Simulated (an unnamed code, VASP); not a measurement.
# One calculation of CoSi, two programs

```
Co Si
1.0
     3.89242    0.00000    0.00000
     0.00000    4.87923    0.00000
     0.00000    0.00000    4.38583
Co Si
4 4
Direct
  0.14564 0.14564 0.14564
  0.35436 0.85436 0.64564
  0.64564 0.35436 0.85436
  0.85436 0.64564 0.35436
  0.84333 0.84333 0.84333
  0.65667 0.15667 0.34333
  0.34333 0.65667 0.15667
  0.15667 0.34333 0.65667
```

Change from the starting cell: strain -0.1125 x Voigt [1, -1, 0, 0, 0, 0], atoms carried along.

Alike in both runs: task single point; functional PBEsol; k mesh 10 × 10 × 10; occupations gaussian, width 0.15 eV; no spin polarisation.

|  | VASP | unnamed code |
| --- | --- | --- |
| version | VASP 6.6.1 | unnamed code |
| potentials or method | VASP PAW PBE potentials, release 64 (Co, Si) | scalar-relativistic, plane waves, PAW |
| plane-wave cutoff (eV) | 520 | 420 |
| valence electrons in the cell | 52 | 84 |

```csv
,VASP,unnamed code,unnamed code less VASP
gap on the k mesh at the Fermi level (eV),none,none,-
pressure (GPa),14.5,14.4,-0.17
"traceless stress, the component that is largest in VASP (GPa)",39.68,39.38,-0.300
rms of the force components (eV/Å),0.483,0.471,-0.0119
```

VASP's potentials were made for PBE, not for PBEsol. Atom by atom the forces differ by 0.016 eV/Å (rms over components). A gap of «none» marks a metal or a gap that the smearing closes. With one functional, cell and mesh, what is left measures potentials, basis and numerics. VASP's potentials hold 52 valence electrons a cell and the unnamed code's 84, so a difference there can come from the potentials and not from the codes.

Run times:

|  | VASP | unnamed code |
| --- | --- | --- |
| wall time | not given | 15 s |
| run on | 1 core | 2 threads |
| processor | virtual AMD Turin | AMD EPYC 9R45 (Zen 5) |
| launch command | `mpirun -np 1 vasp_std > vasp.out` | `dft run input.yaml --threads 2 --pin off --max-ram 5120MiB --backend cpu --events-out ev --progress --plain --runs-dir out` |

Each run was timed once on a host shared with other jobs, which can slow it. A time includes anything else that the run computed. The unnamed code was a development build.
